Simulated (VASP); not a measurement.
# Ga2SbP (P3m1) in VASP: further runs

Runs on Ga2SbP. Level: PBEsol. Tasks: single point, relaxation of cell and atoms, relaxation of shape and atoms at fixed volume.

Program: VASP 6.6.1. These are calculated values, not measurements. Logs are shortened: lines on timing, memory, paths and dates and some standing lists are left out, and cuts for length are marked.

## 1. The cell of the first run

The structure is trigonal, space group P3m1 (No. 156). Conventional cell: a = 3.892 Å, b = 3.892 Å, c = 6.515 Å, α = 90.00°, β = 90.00°, γ = 120.00°. Within 3.0 Å of Ga (site symmetry 3m) lie 1 P at 2.27 Å and 3 Sb at 2.48 Å. Within 3.1 Å of Ga (site symmetry 3m) lie 3 P at 2.34 Å and 1 Sb at 2.54 Å. Within 3.3 Å of Sb (site symmetry 3m) lie 4 Ga at 2.48 to 2.54 Å. Within 3.0 Å of P (site symmetry 3m) lie 4 Ga at 2.27 to 2.34 Å.

## 2. Single point, PBEsol

The input, INCAR:

```
PREC = Accurate
ENCUT = 500
EDIFF = 1E-6
ISMEAR = -1
SIGMA = 0.15
LREAL = F
LASPH = T
NELM = 120
ALGO = Normal
ISIF = 2
LWAVE = F
LCHARG = F
GGA = PS
NBANDS = 26
GGA_COMPAT = F
```

The input, KPOINTS:

```
Automatic mesh
0
Gamma
  12 12 8
```

The input, POSCAR:

```
Ga2SbP
1.0
    3.8919553795      0.0000000000      0.0000000000
   -1.9459776897      3.3705322291      0.0000000000
    0.0000000000      0.0000000000      6.5154567044
Ga Sb P
2 1 1
Direct
    0.0000000000      0.0000000000      0.5280897492
    0.6666666667      0.3333333333     -0.0235052651
    0.6666666667      0.3333333333      0.3662864080
    0.0000000000      0.0000000000      0.8771291077
```

Potentials or basis: VASP PAW PBE potentials, release 64 (Ga_d, Sb, P).

Started as:

```console
$ cat potpaw_PBE.64/Ga_d/POTCAR potpaw_PBE.64/Sb/POTCAR potpaw_PBE.64/P/POTCAR > POTCAR
$ mpirun -np 1 vasp_std > vasp.out
```

OUTCAR:

```text
PREC = Accurate
   ENCUT = 500
   EDIFF = 1E-6
   ISMEAR = -1
   LREAL = F
   LASPH = T
   NELM = 120
   ISIF = 2
   GGA = PS

 ion  position               nearest neighbor table
   1  0.000  0.000  0.528-   4 2.27   3 2.48   3 2.48   3 2.48
   2  0.667  0.333  0.976-   4 2.34   4 2.34   4 2.34   3 2.54
   3  0.667  0.333  0.366-   1 2.48   1 2.48   1 2.48   2 2.54
   4  0.000  0.000  0.877-   1 2.27   2 2.34   2 2.34   2 2.34

  LATTYP: Found a hexagonal cell.
 ALAT       =     3.8919553795
 C/A-ratio  =     1.6740830943

  Lattice vectors:

 A1 = (   3.8919553795,   0.0000000000,   0.0000000000)
 A2 = (  -1.9459776897,   3.3705322291,   0.0000000000)
 A3 = (   0.0000000000,   0.0000000000,   6.5154567044)

Analysis of symmetry for initial positions (statically):
=====================================================================
 Subroutine PRICEL returns:
 Original cell was already a primitive cell.

 Routine SETGRP: Setting up the symmetry group for a
 hexagonal supercell.

 Subroutine GETGRP returns: Found  6 space group operations
 (whereof  6 operations were pure point group operations)
 out of a pool of 24 trial point group operations.

The static configuration has the point symmetry C_3v.

Analysis of symmetry for dynamics (positions and initial velocities):
=====================================================================
 Subroutine PRICEL returns:
 Original cell was already a primitive cell.

 Routine SETGRP: Setting up the symmetry group for a
 hexagonal supercell.

 Subroutine GETGRP returns: Found  6 space group operations
 (whereof  6 operations were pure point group operations)
 out of a pool of 24 trial point group operations.

The dynamic configuration has the point symmetry C_3v.

 Subroutine INISYM returns: Found  6 space group operations
 (whereof  6 operations are pure point group operations),
 and found     1 'primitive' translations

----------------------------------------------------------------------------------------

                                     Primitive cell

  volume of cell :      85.4695

  direct lattice vectors                    reciprocal lattice vectors
     3.891955380  0.000000000  0.000000000     0.256940253  0.148344524  0.000000000
    -1.945977690  3.370532229  0.000000000     0.000000000  0.296689049  0.000000000
     0.000000000  0.000000000  6.515456704     0.000000000  0.000000000  0.153481183

  length of vectors
     3.891955380  3.891955380  6.515456704     0.296689049  0.296689049  0.153481183

  position of ions in fractional coordinates (direct lattice)
     0.000000000  0.000000000  0.528089749
     0.666666667  0.333333333  0.976494735
     0.666666667  0.333333333  0.366286408
     0.000000000  0.000000000  0.877129108

  ion indices of the primitive-cell ions
   primitive index   ion index
                 1           1
                 2           2
                 3           3
                 4           4

----------------------------------------------------------------------------------------

 KPOINTS: Automatic mesh

Automatic generation of k-mesh.
 Grid dimensions read from file:
 generate k-points for:   12   12    8

 Generating k-lattice:

  Cartesian coordinates                     Fractional coordinates (reciprocal lattice)
     0.021411688  0.012362044  0.000000000     0.083333333  0.000000000  0.000000000
     0.000000000  0.024724087  0.000000000     0.000000000  0.083333333  0.000000000
     0.000000000  0.000000000  0.019185148     0.000000000  0.000000000  0.125000000

  Length of vectors
     0.024724087  0.024724087  0.019185148

  Shift w.r.t. Gamma in fractional coordinates (k-lattice)
     0.000000000  0.000000000  0.000000000

 Subroutine IBZKPT returns following result:
 ===========================================

 Found    131 irreducible k-points:

 Following reciprocal coordinates:
            Coordinates               Weight
  0.000000  0.000000  0.000000      1.000000
  0.083333  0.000000  0.000000      6.000000
  0.166667  0.000000  0.000000      6.000000
  0.250000  0.000000  0.000000      6.000000
  0.333333  0.000000  0.000000      6.000000
  0.416667  0.000000  0.000000      6.000000
[... 16 lines left out ...]
  0.166667  0.000000  0.125000      6.000000
  0.000000  0.166667  0.125000      6.000000
 [... further k-points ...]
   k-points           NKPTS =    131   k-points in BZ     NKDIM =    131   number of bands    NBANDS=     26
   number of dos      NEDOS =    301   number of ions     NIONS =      4
   total plane-waves  NPLWV =  37632
   dimension x,y,z NGX =    28 NGY =   28 NGZ =   48
   dimension x,y,z NGXF=    56 NGYF=   56 NGZF=   96
   ions per type =               2   1   1
   NGX,Y,Z   is equivalent  to a cutoff of  11.96, 11.96, 12.25 a.u.
   NGXF,Y,Z  is equivalent  to a cutoff of  23.92, 23.92, 24.49 a.u.
 SYSTEM =  unknown system
   PREC   = accura    normal or accurate (medium, high low for compatibility)
[... 54 lines left out ...]

 E-fermi :   6.6903     XC(G=0): -10.2097

 val. band max:        6.6701476132   @ k =   0.0000   0.0833   0.1250
 cond. band min:       6.6940808317   @ k =   0.0000   0.0000   0.2500
 fundamental gap:      0.0239332186
 Fermi energy:         6.6902647439

 k-point     1 :       0.0000    0.0000    0.0000
  band No.  band energies     occupation
      1      -9.2929      2.00000
      2      -9.2236      2.00000
      3      -9.2236      2.00000
      4      -9.1400      2.00000
      5      -9.1400      2.00000
      6      -8.8608      2.00000
[... 18 lines left out ...]
     25      11.3128      0.00000
     26      12.7820      0.00000

 k-point     2 :       0.0833    0.0000    0.0000
  band No.  band energies     occupation
      1      -9.2931      2.00000
      2      -9.2256      2.00000
      3      -9.2210      2.00000
      4      -9.1413      2.00000
      5      -9.1396      2.00000
      6      -8.8579      2.00000
[... 18 lines left out ...]
     25      11.5871      0.00000
     26      12.7803      0.00000

 k-point     3 :       0.1667    0.0000    0.0000
  band No.  band energies     occupation
      1      -9.2957      2.00000
      2      -9.2287      2.00000
      3      -9.2142      2.00000
      4      -9.1448      2.00000
      5      -9.1383      2.00000
      6      -8.8509      2.00000
[... 18 lines left out ...]
     25      12.1574      0.00000
     26      12.7327      0.00000

 k-point     4 :       0.2500    0.0000    0.0000
  band No.  band energies     occupation
      1      -9.3035      2.00000
      2      -9.2284      2.00000
      3      -9.2058      2.00000
      4      -9.1492      2.00000
      5      -9.1356      2.00000
      6      -8.8458      2.00000
[... 18 lines left out ...]
     25      12.8125      0.00000
     26      13.0372      0.00000

 k-point     5 :       0.3333    0.0000    0.0000
  band No.  band energies     occupation
      1      -9.3142      2.00000
      2      -9.2252      2.00000
      3      -9.1986      2.00000
      4      -9.1532      2.00000
      5      -9.1316      2.00000
      6      -8.8496      2.00000
[... 18 lines left out ...]
     25      12.8945      0.00000
     26      13.8292      0.00000

 k-point     6 :       0.4167    0.0000    0.0000
  band No.  band energies     occupation
      1      -9.3229      2.00000
      2      -9.2219      2.00000
      3      -9.1942      2.00000
      4      -9.1558      2.00000
      5      -9.1278      2.00000
      6      -8.8568      2.00000
[... 427 lines left out ...]
 k-point    21 :       0.0833    0.0000    0.1250
  band No.  band energies     occupation
      1      -9.2931      2.00000
      2      -9.2255      2.00000
      3      -9.2210      2.00000
      4      -9.1413      2.00000
      5      -9.1397      2.00000
      6      -8.8579      2.00000
[... 18 lines left out ...]
     25      11.4530      0.00000
     26      12.9525      0.00000

 k-point    22 :       0.0000    0.0833    0.1250
  band No.  band energies     occupation
      1      -9.2932      2.00000
      2      -9.2254      2.00000
      3      -9.2210      2.00000
      4      -9.1414      2.00000
      5      -9.1396      2.00000
      6      -8.8579      2.00000
[... 18 lines left out ...]
     25      11.5450      0.00000
     26      12.9490      0.00000

 k-point    23 :       0.1667    0.0000    0.1250
  band No.  band energies     occupation
      1      -9.2958      2.00000
      2      -9.2285      2.00000
      3      -9.2142      2.00000
      4      -9.1448      2.00000
      5      -9.1384      2.00000
      6      -8.8514      2.00000
[... 18 lines left out ...]
     25      12.0249      0.00000
     26      12.6725      0.00000

 k-point    24 :       0.0000    0.1667    0.1250
  band No.  band energies     occupation
      1      -9.2959      2.00000
      2      -9.2282      2.00000
      3      -9.2143      2.00000
      4      -9.1449      2.00000
      5      -9.1383      2.00000
      6      -8.8511      2.00000
[... 18 lines left out ...]
     25      12.2045      0.00000
     26      12.7386      0.00000

 [... further k-points ...]
[... 5 lines left out ...]
  --------------------------------------------------------------------------------------
  -------------------------------------------------------------------------------------
  Total        5.3707181      5.3707181      5.3711424      0.0000000      0.0000000      0.0000000
  in kB      100.6773424    100.6773425    100.6852947      0.0000000      0.0000000      0.0000000
  external PRESSURE =     100.6799932 kB  Pullay stress =       0.0000000 kB

 VOLUME and BASIS-vectors are now :
 -----------------------------------------------------------------------------
  energy-cutoff  :      500.00
  volume of cell :       85.47
      direct lattice vectors                 reciprocal lattice vectors
     3.891955380  0.000000000  0.000000000     0.256940253  0.148344524  0.000000000
    -1.945977690  3.370532229  0.000000000     0.000000000  0.296689049  0.000000000
     0.000000000  0.000000000  6.515456704     0.000000000  0.000000000  0.153481183

 POSITION                                       TOTAL-FORCE (eV/Angst)
 -----------------------------------------------------------------------------------
      0.00000      0.00000      3.44075         0.000000      0.000000      0.031636
      1.94598      1.12351      6.36231        -0.000000     -0.000000     -0.020071
      1.94598      1.12351      2.38652         0.000000     -0.000000     -0.003119
      0.00000      0.00000      5.71490         0.000000      0.000000     -0.008447
 -----------------------------------------------------------------------------------
    total drift:                                0.000003     -0.000001      0.001509

  FREE ENERGIE OF THE ION-ELECTRON SYSTEM (eV)
  ---------------------------------------------------
  free  energy   TOTEN  =       -17.3959224896 eV

  energy  without entropy=      -17.3640733682  energy(sigma->0) =      -17.37999793
```

Wall time 4.9 min (1 thread of Oxide Virtual Turin-like, shared host); peak memory 0.35 GiB.

Results:

| Property | Result |
| --- | --- |
| Free energy | -17.3959 eV |
| Pressure | 10.1 GPa |
| Largest force | 0.032 eV/Å |
| Band gap on the k mesh | zero (bands 18 and 19 overlap by 0.16 eV) |

Forces on the atoms (eV/Å):
```
Ga   0.000  0.000  0.032
Ga   0.000  0.000 -0.020
Sb   0.000  0.000 -0.003
P    0.000  0.000 -0.008
```

Caveat: the cell stands under pressure; semilocal functionals underestimate gaps, and a narrow one can read as zero; the PAW data sets were made with another functional, which shifts forces and pressure a little; spin-orbit coupling is left out, which moves the levels of the heavy elements.

## 3. Relaxation of cell and atoms, PBEsol, target pressure 10 GPa, at which the enthalpy is minimised

This run uses another cell than the first one, of 23.11 Å³/atom.

The input, INCAR:

```
PREC = Accurate
ENCUT = 500
EDIFF = 1E-7
ISMEAR = -1
SIGMA = 0.15
LREAL = False
LASPH = True
NELM = 120
ALGO = Normal
ISIF = 3
LWAVE = False
LCHARG = False
GGA = PS
IBRION = 2
NSW = 80
EDIFFG = -0.001
PSTRESS = 100.0
GGA_COMPAT = False
NELMIN = 4
```

The input, KPOINTS:

```
Automatic mesh
0
Gamma
  12 12 6
```

The input, POSCAR:

```
Ga2SbP
1.0
    4.0038074265      0.0000000000      0.0000000000
   -2.0019037132      3.4673989432      0.0000000000
    0.0000000000      0.0000000000      6.6592792760
Ga Sb P
2 1 1
Direct
    0.0000000000      0.0000000000      0.5257639163
    0.6666666667      0.3333333333     -0.0225716168
    0.6666666667      0.3333333333      0.3692043095
    0.0000000000      0.0000000000      0.8756033908
```

Potentials or basis: VASP PAW PBE potentials, release 64 (Ga_d, Sb, P).

Started as:

```console
$ cat potpaw_PBE.64/Ga_d/POTCAR potpaw_PBE.64/Sb/POTCAR potpaw_PBE.64/P/POTCAR > POTCAR
$ mpirun -np 1 vasp_std > vasp.out
```

It took 33 min on 1 thread of Oxide Virtual Turin-like, shared host; peak memory 0.32 GiB.

The run converged. Its results:

- Free energy: -17.4002 eV
- Relaxed volume: 21.38 Å³/atom
- Relaxed cell: a = 3.893 Å, b = 3.893 Å, c = 6.518 Å, α = 90.00°, β = 90.00°, γ = 120.00°
- Space group after relaxing (to 0.1 Å): P3m1 (No. 156)
- Energy change on relaxing (the run minimises the enthalpy): +68.0 meV/atom
- Ionic steps: 17
- Pressure after relaxing: 10.0 GPa
- Band gap on the k mesh: zero (bands 18 and 19 overlap by 0.18 eV)

Step by step:
| step | energy change (eV) | largest force (eV/Å) | pressure (GPa) | volume (Å³) |
| --- | --- | --- | --- | --- |
| 1 | 0.0000 | 0.0238 | 3.06 | 92.45 |
| 2 | 0.8023 | 0.5105 | 19.08 | 79.69 |
| 3 | 0.2594 | 0.2277 | 9.91 | 85.81 |
| 4 | 0.2675 | 0.2329 | 10.08 | 85.68 |
| 5 | 0.2703 | 0.1095 | 10.06 | 85.58 |
| 6 | 0.2753 | 0.0772 | 10.06 | 85.48 |
| 7 | 0.2688 | 0.0221 | 9.92 | 85.58 |
| 8 | 0.2696 | 0.0218 | 9.96 | 85.57 |
| 9 | 0.2728 | 0.0168 | 10.02 | 85.52 |
| 10 | 0.2716 | 0.0042 | 9.98 | 85.54 |
| 11 | 0.2741 | 0.0028 | 10.07 | 85.50 |
| 12 | 0.2729 | 0.0032 | 10.00 | 85.52 |
| 13 | 0.2730 | 0.0029 | 10.01 | 85.51 |
| 14 | 0.2730 | 0.0031 | 10.01 | 85.52 |
| 15 | 0.2716 | 0.0012 | 9.96 | 85.54 |
| 16 | 0.2723 | 0.0015 | 10.00 | 85.53 |
| 17 | 0.2722 | 0.0009 | 10.00 | 85.53 |

Final structure:
```xyz
4
Lattice="3.8926 0.0000 0.0000 -1.9463 3.3711 0.0000 0.0000 0.0000 6.5177" Properties=species:S:1:pos:R:3 pbc="T T T"
Ga    0.0000    0.0000    3.4440
Ga    1.9463    1.1237    6.3627
Sb    1.9463    1.1237    2.3870
P     0.0000    0.0000    5.7170
```

Levels at points of the mesh, in eV from the Fermi level:
| k point | band 16 | band 17 | band 18 | band 19 | band 20 | band 21 |
| --- | --- | --- | --- | --- | --- | --- |
| (0.00, 0.00, 0.00) | -0.96 | -0.17 | 0.22 | 0.22 | 1.67 | 2.39 |
| (0.50, 0.00, 0.00) | -3.92 | -3.50 | -1.54 | 0.23 | 2.10 | 2.82 |
| (0.00, 0.00, 0.50) | -2.30 | -0.19 | -0.19 | 0.19 | 2.47 | 2.94 |
| (0.50, 0.00, 0.50) | -3.50 | -2.75 | -2.11 | 0.26 | 0.77 | 1.53 |

Caveat: the cell is relaxed towards a set pressure, so the run minimises the enthalpy, not the energy; semilocal functionals underestimate gaps, and a narrow one can read as zero; the PAW data sets were made with another functional, which shifts forces and pressure a little; spin-orbit coupling is left out, which moves the levels of the heavy elements.

## 4. Relaxation of shape and atoms at fixed volume, PBEsol (23.66 Å³/atom)

This run uses another cell than the first one, of 23.66 Å³/atom.

The input, INCAR:

```
  PREC = Accurate
  ENCUT = 500
  EDIFF = 1E-7
  ISMEAR = -1
  SIGMA = 0.15
  LREAL = F
  LASPH = T
  NELM = 120
  ALGO = Normal
  ISIF = 4
  LWAVE = F
  LCHARG = F
  GGA = PS
  IBRION = 2
  NSW = 80
  EDIFFG = -0.001
  GGA_COMPAT = F
  NELMIN = 4
```

The input, KPOINTS:

```
regular mesh
0
Gamma
  12 12 6
```

The input, POSCAR:

```
Ga2SbP
1.0
    4.0391652409      0.0000000000      0.0000000000
   -2.0195826205      3.4980197087      0.0000000000
    0.0000000000      0.0000000000      6.6985835754
Ga Sb P
2 1 1
Direct
    0.0000000000      0.0000000000      0.5247696255
    0.6666666667      0.3333333333     -0.0221939744
    0.6666666667      0.3333333333      0.3706711004
    0.0000000000      0.0000000000      0.8747532483
```

Started as:

```console
$ cat potpaw_PBE.64/Ga_d/POTCAR potpaw_PBE.64/Sb/POTCAR potpaw_PBE.64/P/POTCAR > POTCAR
$ mpirun -np 1 vasp_std > vasp.out
```

Wall time 16 min (1 thread of Oxide Virtual Turin-like, shared host); peak memory 0.32 GiB.

It converged, with:

```
Free energy               : -17.7028 eV
Energy gained by relaxing : 0.1 meV/atom
Ionic steps               : 11
Pressure after relaxing   : 1.4 GPa
Band gap on the k mesh    : zero (bands 18 and 19 overlap by 0.15 eV)
```

The path:
```
step  energy change (eV)  largest force (eV/Å)  pressure (GPa)  volume (Å³)
   1              0.0000                0.0535            1.41        94.64
   2             -0.0003                0.0232            1.40        94.64
   3             -0.0003                0.0195            1.40        94.64
   4             -0.0004                0.0120            1.39        94.64
   5             -0.0004                0.0190            1.37        94.64
   6             -0.0004                0.0110            1.38        94.64
   7             -0.0004                0.0051            1.38        94.64
   8             -0.0004                0.0052            1.38        94.64
   9             -0.0004                0.0047            1.38        94.64
  10             -0.0004                0.0012            1.38        94.64
  11             -0.0004                0.0005            1.38        94.64
```

Final structure:
```xyz
4
Lattice="4.0372 0.0000 0.0000 -2.0186 3.4963 0.0000 0.0000 0.0000 6.7053" Properties=species:S:1:pos:R:3 pbc="T T T"
Ga    0.0000    0.0000    3.5234
Ga    2.0186    1.1654    6.5541
Sb    2.0186    1.1654    2.4805
P    -2.0186    3.4963    5.8680
```

Levels at points of the mesh, in eV from the Fermi level:
```tsv
k point	band 16	band 17	band 18	band 19	band 20	band 21
(0.00, 0.00, 0.00)	-0.80	-0.51	0.12	0.12	1.24	2.52
(0.50, 0.00, 0.00)	-3.44	-3.02	-1.40	0.43	1.89	2.97
(0.00, 0.00, 0.50)	-2.01	-0.23	-0.23	0.03	2.07	3.07
(0.50, 0.00, 0.50)	-3.08	-2.42	-1.92	0.37	0.82	1.80
```

Caveat: semilocal functionals underestimate gaps, and a narrow one can read as zero; the PAW data sets were made with another functional, which shifts forces and pressure a little; spin-orbit coupling is left out, which moves the levels of the heavy elements.

## 5. Overview

```csv
task,cell,k mesh,gap on the mesh (eV),pressure (GPa)
single point,"a = 3.892, b = 3.892, c = 6.515 Å, angles 90.0, 90.0, 120.0°, 4 atoms, atomic positions A",12 × 12 × 8,none,10.1
relaxation of cell and atoms,"relaxed to 10 GPa from a = 4.004, b = 4.004, c = 6.659 Å, angles 90.0, 90.0, 120.0°, 4 atoms, atomic positions B",12 × 12 × 6,none,10.0
relaxation of shape and atoms at fixed volume,"relaxed from a = 4.039, b = 4.039, c = 6.699 Å, angles 90.0, 90.0, 120.0°, 4 atoms, atomic positions C",12 × 12 × 6,none,1.4
```

Alike in all rows: level PBEsol; potentials or basis VASP PAW PBE potentials, release 64 (Ga_d, Sb, P); no spin polarisation; cutoff (eV) 500; smearing fermi-dirac 0.15 eV.

Caveats: semilocal functionals underestimate gaps, and a narrow one can read as zero; the PAW data sets were made with another functional, which shifts forces and pressure a little; spin-orbit coupling is left out, which moves the levels of the heavy elements; the cell stands under pressure (at least some runs); the cell is relaxed towards a set pressure, so the run minimises the enthalpy, not the energy (at least some runs).

Absolute energies hang on the potentials; compare differences alone.

The gap in the log of VASP goes by the Fermi energy; the results here count the filled bands.